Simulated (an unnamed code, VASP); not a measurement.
## One calculation of Ge, two programs

```
Ge
1.0
     4.12429    0.00000    0.00000
    -2.06214    3.36368    0.00000
     0.00000    0.00000   13.14505
Ge
8
Direct
  0.00000 0.00000 0.40681
  0.00000 0.00000 0.59319
  0.00000 0.00000 0.90681
  0.00000 0.00000 0.09319
  0.33333 0.66667 0.34414
  0.66667 0.33333 0.65586
  0.66667 0.33333 0.84414
  0.33333 0.66667 0.15586
```

Change from the starting cell: strain +0.0300 x Voigt [1, -1, 0, 0, 0, 0], atoms carried along.

Alike in both runs: task single point; functional PBEsol; k mesh 12 × 12 × 4; occupations gaussian, width 0.15 eV; no spin polarisation.

|  | VASP | unnamed code |
| --- | --- | --- |
| version | VASP 6.6.1 | unnamed code |
| potentials or method | VASP PAW PBE potentials, release 64 (Ge_d) | scalar-relativistic, plane waves, PAW |
| plane-wave cutoff (eV) | 520 | 420 |
| valence electrons in the cell | 112 | 112 |

The unnamed code gave:

| Quantity | Value |
| --- | --- |
| gap on the k mesh at the Fermi level (eV) | none |
| pressure (GPa) | 0.3 |
| traceless stress, the component that is largest in VASP (GPa) | 4.20 |
| rms of the force components (eV/Å) | 0.282 |

Q: Estimate VASP's values.

A: gap on the k mesh at the Fermi level (eV): none; pressure (GPa): 0.2; traceless stress, the component that is largest in VASP (GPa): 4.20; rms of the force components (eV/Å): 0.280.

VASP's potentials were made for PBE, not for PBEsol. Atom by atom the forces differ by 0.002 eV/Å (rms over components). A gap of «none» marks a metal or a gap that the smearing closes. With one functional, cell and mesh, what is left measures potentials, basis and numerics.

Cost of the runs:

|  | VASP | unnamed code |
| --- | --- | --- |
| wall time | not given | 32 s |
| run on | 4 cores (one MPI rank each) | 2 threads |
| processor | virtual AMD Turin | Arm Neoverse V2 |
| launch command | `mpirun -np 4 vasp_std > vasp.out` | `dft run input.yaml --threads 2 --pin off --max-ram 5120MiB --backend cpu --events-out ev --progress --plain --runs-dir out` |

Each run was timed once on a host shared with other jobs, which can slow it. A time includes anything else that the run computed. The unnamed code was a development build.
